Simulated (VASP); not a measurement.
# FeSi16 (a cell with a defect) in VASP: further runs

Runs on FeSi16 (a cell with a defect). Level: PBEsol. Tasks: relaxation of the atoms.

Everything below comes from runs of VASP 6.6.1. Logs are shortened: lines on timing, memory, paths and dates and some standing lists are left out, and cuts for length are marked.

### Step 1. The cell of the first run

The cell holds a defect, 17 atoms: a = 7.679 Å, b = 7.679 Å, c = 7.679 Å, α = 60.00°, β = 60.00°, γ = 60.00°.

### Step 2. Relaxation of the atoms, PBEsol, collinear spin, ferromagnetic start

Input file INCAR:

```
SYSTEM = FeSi16
  PREC = Accurate
  ENCUT = 520
  EDIFF = 1E-7
  ISMEAR = 0
  SIGMA = 0.02
  LREAL = Auto
  LASPH = .TRUE.
  NELM = 150
  ALGO = Normal
  ISIF = 2
  LWAVE = .FALSE.
  LCHARG = .FALSE.
  ISPIN = 2
  MAGMOM = 0 0 0 0 0 0 0 0 0 0 0 0 0 0 0 0 2.5
  LORBIT = 11
  LMAXMIX = 4
  GGA = PS
  IBRION = 2
  NSW = 80
  EDIFFG = -0.03
  KPAR = 2
```

Input file KPOINTS:

```
Automatic mesh
0
G
  2 2 2
  0 0 0
```

Input file POSCAR:

```
FeSi16
1.0
    0.0000000000      5.4300000000      5.4300000000
    5.4300000000      0.0000000000      5.4300000000
    5.4300000000      5.4300000000      0.0000000000
Si Fe
16 1
Direct
    0.0000000000      0.0000000000      0.0000000000
    0.1250000000      0.1250000000      0.1250000000
    0.0000000000      0.0000000000      0.5000000000
    0.1250000000      0.1250000000      0.6250000000
    0.0000000000      0.5000000000      0.0000000000
    0.1250000000      0.6250000000      0.1250000000
    0.0000000000      0.5000000000      0.5000000000
    0.1250000000      0.6250000000      0.6250000000
    0.5000000000      0.0000000000      0.0000000000
    0.6250000000      0.1250000000      0.1250000000
    0.5000000000      0.0000000000      0.5000000000
    0.6250000000      0.1250000000      0.6250000000
    0.5000000000      0.5000000000      0.0000000000
    0.6250000000      0.6250000000      0.1250000000
    0.5000000000      0.5000000000      0.5000000000
    0.6250000000      0.6250000000      0.6250000000
    0.8715757000      0.3708375000      0.3714420000
```

Potentials or basis: VASP PAW PBE potentials, release 64 (Si, Fe).

Command:

```
$ cat potpaw_PBE.64/Si/POTCAR potpaw_PBE.64/Fe/POTCAR > POTCAR
$ mpirun -np 4 vasp_std > vasp.out
```

OUTCAR:

```text
SYSTEM = FeSi16
   PREC = Accurate
   ENCUT = 520
   EDIFF = 1E-7
   ISMEAR = 0
   LREAL = Auto
   LASPH = .TRUE.
   NELM = 150
   ISIF = 2
   ISPIN = 2
   LORBIT = 11
   GGA = PS
   IBRION = 2
   NSW = 80
   EDIFFG = -0.03

 ion  position               nearest neighbor table
   1  0.000  0.000  0.000-   2 2.35   4 2.35   6 2.35  10 2.35
   2  0.125  0.125  0.125-   1 2.35   3 2.35   5 2.35   9 2.35  17 2.67
   3  0.000  0.000  0.500-  17 2.33   4 2.35   8 2.35  12 2.35   2 2.35
   4  0.125  0.125  0.625-   1 2.35   3 2.35   7 2.35  11 2.35  17 2.75
   5  0.000  0.500  0.000-  17 2.33   6 2.35   8 2.35  14 2.35   2 2.35
   6  0.125  0.625  0.125-   1 2.35   5 2.35   7 2.35  13 2.35  17 2.76
   7  0.000  0.500  0.500-   4 2.35   6 2.35   8 2.35  16 2.35  17 2.42
   8  0.125  0.625  0.625-   3 2.35   5 2.35   7 2.35  15 2.35
   9  0.500  0.000  0.000-   2 2.35  10 2.35  12 2.35  14 2.35
  10  0.625  0.125  0.125-   1 2.35   9 2.35  11 2.35  13 2.35
  11  0.500  0.000  0.500-   4 2.35  10 2.35  12 2.35  16 2.35
  12  0.625  0.125  0.625-   3 2.35   9 2.35  11 2.35  15 2.35  17 2.67
  13  0.500  0.500  0.000-   6 2.35  10 2.35  14 2.35  16 2.35
  14  0.625  0.625  0.125-   5 2.35   9 2.35  13 2.35  15 2.35  17 2.68
  15  0.500  0.500  0.500-  17 2.33  12 2.35  14 2.35  16 2.35   8 2.35
  16  0.625  0.625  0.625-   7 2.35  11 2.35  13 2.35  15 2.35  17 2.76
  17  0.872  0.371  0.371-   3 2.33   5 2.33  15 2.33   7 2.42   2 2.67  12 2.67  14 2.68   4 2.75
                             6 2.76  16 2.76

  LATTYP: Found a face centered cubic cell.
 ALAT       =    10.8600000000

  Lattice vectors:

 A1 = (   0.0000000000,   5.4300000000,   5.4300000000)
 A2 = (   5.4300000000,   0.0000000000,   5.4300000000)
 A3 = (   5.4300000000,   5.4300000000,   0.0000000000)

Analysis of symmetry for initial positions (statically):
=====================================================================
 Subroutine PRICEL returns:
 Original cell was already a primitive cell.

 Routine SETGRP: Setting up the symmetry group for a
 face centered cubic supercell.

 Subroutine GETGRP returns: Found  1 space group operations
 (whereof  1 operations were pure point group operations)
 out of a pool of 48 trial point group operations.

The static configuration has the point symmetry C_1 .

Analysis of symmetry for dynamics (positions and initial velocities):
=====================================================================
 Subroutine PRICEL returns:
 Original cell was already a primitive cell.

 Routine SETGRP: Setting up the symmetry group for a
 face centered cubic supercell.

 Subroutine GETGRP returns: Found  1 space group operations
 (whereof  1 operations were pure point group operations)
 out of a pool of 48 trial point group operations.

The dynamic configuration has the point symmetry C_1 .

Analysis of structural, dynamic, and magnetic symmetry:
=====================================================================
 Subroutine PRICEL returns:
 Original cell was already a primitive cell.

 Routine SETGRP: Setting up the symmetry group for a
 face centered cubic supercell.

 Subroutine GETGRP returns: Found  1 space group operations
 (whereof  1 operations were pure point group operations)
 out of a pool of 48 trial point group operations.

The overall configuration has the point symmetry C_1 .

 Subroutine INISYM returns: Found  1 space group operations
 (whereof  1 operations are pure point group operations),
 and found     1 'primitive' translations

----------------------------------------------------------------------------------------

                                     Primitive cell

  volume of cell :     320.2060

  direct lattice vectors                    reciprocal lattice vectors
     0.000000000  5.430000000  5.430000000    -0.092081031  0.092081031  0.092081031
     5.430000000  0.000000000  5.430000000     0.092081031 -0.092081031  0.092081031
     5.430000000  5.430000000  0.000000000     0.092081031  0.092081031 -0.092081031

  length of vectors
     7.679179644  7.679179644  7.679179644     0.159489025  0.159489025  0.159489025

  position of ions in fractional coordinates (direct lattice)
     0.000000000  0.000000000  0.000000000
     0.125000000  0.125000000  0.125000000
     0.000000000  0.000000000  0.500000000
     0.125000000  0.125000000  0.625000000
     0.000000000  0.500000000  0.000000000
     0.125000000  0.625000000  0.125000000
[... 9 lines left out ...]
     0.625000000  0.625000000  0.625000000
     0.871575700  0.370837500  0.371442000

  ion indices of the primitive-cell ions
   primitive index   ion index
                 1           1
                 2           2
                 3           3
                 4           4
                 5           5
                 6           6
[... 9 lines left out ...]
                16          16
                17          17

----------------------------------------------------------------------------------------

 KPOINTS: Automatic mesh

Automatic generation of k-mesh.
 Grid dimensions read from file:
 generate k-points for:    2    2    2

 Generating k-lattice:

  Cartesian coordinates                     Fractional coordinates (reciprocal lattice)
    -0.046040516  0.046040516  0.046040516     0.500000000  0.000000000  0.000000000
     0.046040516 -0.046040516  0.046040516     0.000000000  0.500000000  0.000000000
     0.046040516  0.046040516 -0.046040516     0.000000000  0.000000000  0.500000000

  Length of vectors
     0.079744512  0.079744512  0.079744512

  Shift w.r.t. Gamma in fractional coordinates (k-lattice)
     0.000000000  0.000000000  0.000000000

 Subroutine IBZKPT returns following result:
 ===========================================

 Found      8 irreducible k-points:

 Following reciprocal coordinates:
            Coordinates               Weight
  0.000000  0.000000  0.000000      1.000000
  0.500000  0.000000  0.000000      1.000000
  0.000000  0.500000  0.000000      1.000000
  0.000000  0.000000  0.500000      1.000000
  0.500000  0.500000  0.500000      1.000000
  0.500000  0.500000  0.000000      1.000000
  0.000000  0.500000  0.500000      1.000000
  0.500000  0.000000  0.500000      1.000000
   k-points           NKPTS =      8   k-points in BZ     NKDIM =      8   number of bands    NBANDS=     46
   number of dos      NEDOS =    301   number of ions     NIONS =     17
   total plane-waves  NPLWV = 216000
   dimension x,y,z NGX =    60 NGY =   60 NGZ =   60
   dimension x,y,z NGXF=   120 NGYF=  120 NGZF=  120
   ions per type =              16   1
   NGX,Y,Z   is equivalent  to a cutoff of  12.99, 12.99, 12.99 a.u.
   NGXF,Y,Z  is equivalent  to a cutoff of  25.98, 25.98, 25.98 a.u.
 SYSTEM =  FeSi16
   PREC   = accura    normal or accurate (medium, high low for compatibility)
   ISTART =      0    job   : 0-new  1-cont  2-samecut
   ICHARG =      2    charge: 1-file 2-atom 10-const
   ISPIN  =      2    spin polarized calculation?
   LNONCOLLINEAR =      F non collinear calculations
   LSORBIT =      F    spin-orbit coupling
   LASPH  =      T    aspherical Exc in radial PAW
   ENCUT  =  520.0 eV  38.22 Ry    6.18 a.u.  14.28 14.28 14.28*2*pi/ulx,y,z
   NELM   =    150;   NELMIN=  2; NELMDL= -5     # of ELM steps
   EDIFF  = 0.1E-06   stopping-criterion for ELM
   LREAL  =      T    real-space projection
   EDIFFG = -.3E-01   stopping-criterion for IOM
   NSW    =     80    number of steps for IOM
   IBRION =      2    ionic relax: 0-MD 1-quasi-New 2-CG
   NFREE  =      1    steps in history (QN), initial steepest desc. (CG)
   ISIF   =      2    stress and relaxation
   ISYM   =      2    0-nonsym 1-usesym 2-fastsym
   POTIM  = 0.5000    time-step for ionic-motion
   TEBEG  =    0.0;   TEEND  =   0.0 temperature during run
   PSTRESS=    0.0 pullay stress
   NELECT =      72.0000    total number of electrons
   NUPDOWN=      -1.0000    fix difference up-down
   EMIN   =  10.00;   EMAX   =-10.00  energy-range for DOS
   EFERMI =   0.00;   METHOD = LEGACY
   ISMEAR =     0;   SIGMA  =   0.02  broadening in eV -4-tet -1-fermi 0-gaus
   EFERMI_NEDOS =   21; number of points for ismear=-14 and -15
   IALGO  =     38    algorithm
   IMIX   =      4    mixing-type and parameters
     AMIX     =   0.40;   BMIX     =  1.00
     AMIX_MAG =   1.60;   BMIX_MAG =  1.00
  volume/ion in A,a.u.               =      18.84       127.11
  Fermi-wavevector in a.u.,A,eV,Ry     =   0.995503  1.881228 13.483726  0.991026
  Thomas-Fermi vector in A             =   2.127527
   LORBIT       =     11    0 simple, 1 ext, 2 COOP (PROOUT), +10 PAW based schemes
   GGA     = PS    functional components
   LHFCALC =     F    Hartree Fock is set to
   AEXX    =    0.0000 exact exchange contribution
   IVDW    =     0    specifies the selected vdW correction
   LEPSILON=     F    determine dielectric tensor
   LRPA    =     F    only Hartree local field effects (RPA)
 conjugate gradient relaxation of ions
 spin polarized calculation
 Gauss-broadening in eV      SIGMA  =   0.02
  energy-cutoff  :      520.00
  volume of cell :      320.21
 maximum number of plane-waves:      8646
 NGX is ok and might be reduce to    60

--------------------------------------- Ionic step        1  -------------------------------------------

 number of electron      72.0000000 magnetization       1.4784649

 Free energy of the ion-electron system (eV)
  ---------------------------------------------------
  ext. energy  EPLUGINS =         0.00000000
  ---------------------------------------------------
  free energy    TOTEN  =       -98.28436746 eV

  energy without entropy =      -98.28305628  energy(sigma->0) =      -98.28371187

------------------------ aborting loop because EDIFF is reached ----------------------------------------

  FORCE on cell =-STRESS in cart. coord.  units (eV):
  Direction    XX          YY          ZZ          XY          YZ          ZX
  --------------------------------------------------------------------------------------
  -------------------------------------------------------------------------------------
  Total       -0.1707283     -0.1708345     -0.1706820     -0.0778066     -0.0802130     -0.0667582
  in kB       -0.8542533     -0.8547847     -0.8540213     -0.3893117     -0.4013526     -0.3340300
  external PRESSURE =      -0.8543531 kB  Pullay stress =       0.0000000 kB
[... 342 lines left out ...]
  energy  without entropy=      -98.3231792687  energy(sigma->0) =      -98.32348708

--------------------------------------- Ionic step        8  -------------------------------------------

 number of electron      72.0000005 magnetization       1.4895907

 Free energy of the ion-electron system (eV)
  ---------------------------------------------------
  ext. energy  EPLUGINS =         0.00000000
  ---------------------------------------------------
  free energy    TOTEN  =       -98.32411787 eV

  energy without entropy =      -98.32364619  energy(sigma->0) =      -98.32388203

 E-fermi :   6.2232     XC(G=0):  -9.8274

 val. band max:        6.1944390216   @ k =   0.0000   0.0000   0.0000
 cond. band min:       6.2488438756   @ k =   0.0000   0.0000   0.0000
 fundamental gap:      0.0544048539
 Fermi energy:         6.2231952003

 spin component 1

 k-point     1 :       0.0000    0.0000    0.0000
  band No.  band energies     occupation
      1      -6.1074      1.00000
      2      -3.7305      1.00000
      3      -3.7299      1.00000
      4      -3.7210      1.00000
      5      -3.6988      1.00000
      6      -2.1026      1.00000
[... 381 lines left out ...]
     45       9.1332      0.00000
     46      10.2068      0.00000
 Fermi energy:         6.2231952003

 spin component 2

 k-point     1 :       0.0000    0.0000    0.0000
  band No.  band energies     occupation
      1      -6.0672      1.00000
      2      -3.6909      1.00000
      3      -3.6901      1.00000
      4      -3.6775      1.00000
      5      -3.6649      1.00000
      6      -2.0718      1.00000
[... 425 lines left out ...]
  FREE ENERGIE OF THE ION-ELECTRON SYSTEM (eV)
  ---------------------------------------------------
  free  energy   TOTEN  =       -98.3241178657 eV

  energy  without entropy=      -98.3236461863  energy(sigma->0) =      -98.32388203

 reached required accuracy - stopping structural energy minimisation

 total charge

# of ion       s       p       d       tot
------------------------------------------
    1        0.745   0.935   0.000   1.681
    2        0.736   0.941   0.000   1.677
    3        0.736   0.955   0.000   1.692
    4        0.736   0.942   0.000   1.678
    5        0.736   0.955   0.000   1.692
    6        0.736   0.942   0.000   1.678
[... 9 lines left out ...]
   16        0.736   0.942   0.000   1.678
   17        0.381   0.420   6.571   7.372
--------------------------------------------------
tot         12.229  15.516   6.571  34.316

 magnetization (x)

# of ion       s       p       d       tot
------------------------------------------
    1        0.000   0.004   0.000   0.005
    2        0.001   0.009   0.000   0.010
    3        0.002   0.031   0.000   0.033
    4        0.000   0.008   0.000   0.008
    5        0.001   0.031   0.000   0.033
    6        0.000   0.008   0.000   0.008
[... 9 lines left out ...]
   16        0.000   0.008   0.000   0.008
   17        0.002   0.006   0.932   0.940
--------------------------------------------------
tot          0.008   0.198   0.932   1.138
```

Wall time 7.2 min (4 MPI ranks of Intel Xeon 6975P-C (Granite Rapids), shared host); peak memory 0.48 GiB.

Results:

```yaml
Free_energy: -98.3241 eV
Energy_gained_by_relaxing: 2.3 meV/atom
Ionic_steps: 8
Pressure_after_relaxing: -0.3 GPa
Largest_force_after_relaxing: 0.016 eV/Å
Net_moment: 1.49 μB per cell
Site_moments: Si +0.01, +0.03, -0.01, +0.00 (each value once); Fe +0.94 μB
Valence_electrons_inside_the_program's_atomic_spheres: Si 1.68, 1.69, 1.71 (each value once); Fe 7.37
```

Forces in eV/Å, atoms in the order of the input:
```
Si   0.011 -0.002 -0.001
Si   0.005  0.001  0.001
Si   0.002  0.001  0.002
Si  -0.002  0.005 -0.002
Si   0.003  0.002  0.001
Si  -0.001 -0.002  0.006
Si  -0.007 -0.007 -0.007
Si  -0.003 -0.002 -0.002
Si   0.003  0.002  0.003
Si  -0.007 -0.006 -0.007
Si  -0.001 -0.002  0.011
Si   0.001  0.001  0.005
Si  -0.002  0.011 -0.002
Si   0.001  0.003  0.001
Si   0.001  0.003  0.003
Si   0.006 -0.002 -0.001
Fe  -0.010 -0.008 -0.009
```

The path:
| step | energy change (eV) | largest force (eV/Å) | pressure (GPa) |
| --- | --- | --- | --- |
| 1 | 0.0000 | 0.4698 | -0.09 |
| 2 | -0.0327 | 0.1868 | -0.28 |
| 3 | -0.0335 | 0.1618 | -0.31 |
| 4 | -0.0369 | 0.1302 | -0.30 |
| 5 | -0.0377 | 0.1050 | -0.29 |
| 6 | -0.0392 | 0.0355 | -0.29 |
| 7 | -0.0394 | 0.0413 | -0.29 |
| 8 | -0.0398 | 0.0156 | -0.30 |

Final structure:
```xyz
17
Lattice="0.0000 5.4300 5.4300 5.4300 0.0000 5.4300 5.4300 5.4300 0.0000" Properties=species:S:1:pos:R:3 pbc="T T T"
Si    0.0137    5.4210    5.4213
Si    1.3676    1.3558    1.3552
Si    8.1310    2.7338    5.4160
Si    4.0656    4.0687    1.3506
Si    8.1319    5.4166    2.7332
Si    4.0659    1.3510    4.0691
Si    5.4313    2.7160    2.7163
Si    6.7727    4.0591    4.0579
Si    0.0080    2.7228    2.7230
Si    1.3546    4.0698    4.0697
Si    2.7063    5.4209    2.7288
Si    4.0701    6.7859    4.0825
Si    2.7061    2.7289    5.4210
Si    4.0703    4.0823    6.7855
Si    5.4481    5.4167    5.4170
Si    6.7842    6.7811    6.7810
Fe    4.0632    6.7791    6.7783
```

Caveat: the k points lie up to 0.50 Å⁻¹ apart; the PAW data sets were made with another functional, which shifts forces and pressure a little.

[end of part 1 of 2]
